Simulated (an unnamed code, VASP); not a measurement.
**CaHfO: VASP beside the unnamed code**

```xyz
3
Lattice="3.5747 0.0000 0.0000 0.0000 3.5747 0.0000 0.0000 0.0000 4.2535" Properties=species:S:1:pos:R:3 pbc="T T T"
Ca    0.0000    0.0000    0.0000
Hf    1.7874    1.7874    2.1267
O     1.7874    1.7874    0.0000
```

Alike in both runs: task relaxation of cell and atoms; functional PBE; k mesh 14 × 14 × 12; occupations gaussian, width 0.1 eV; no spin polarisation.

|  | VASP | unnamed code |
| --- | --- | --- |
| version | VASP 6.6.1 | unnamed code |
| potentials or method | VASP PAW PBE potentials, release 64 (Ca_sv, Hf_pv, O) | scalar-relativistic, plane waves, PAW |
| plane-wave cutoff (eV) | 600 | 420 |
| valence electrons in the cell | 26 | 42 |

The unnamed code gave:

```
gap on the k mesh at the Fermi level, each at its own relaxed structure (eV)  : none
relaxed volume (Å³/atom)                                                      : 18.05
relaxed length of the cell vector where the two differ most in proportion (Å) : 4.256
```

Q: Estimate VASP's values.

A: gap on the k mesh at the Fermi level, each at its own relaxed structure (eV): none; relaxed volume (Å³/atom): 18.04; relaxed length of the cell vector where the two differ most in proportion (Å): 4.235.

A gap of «none» marks a metal or a gap that the smearing closes. VASP's potentials hold 26 valence electrons a cell and the unnamed code's 42, so a difference there can come from the potentials and not from the codes.

Neither program's run includes spin-orbit coupling.

How long it took:

- unnamed code: 43 s of wall time on 1 thread of an Intel Xeon 6975P-C (Granite Rapids), started by `dft run input.yaml --threads 1 --pin off --max-ram 2560MiB --backend cpu --events-out ev --progress --plain --runs-dir out`.

Each time is that of a single run on a host shared with other jobs, which can slow it. The unnamed code's time covers its whole relaxation, of 5 steps. The unnamed code was a development build. These times show the scale of the cost.
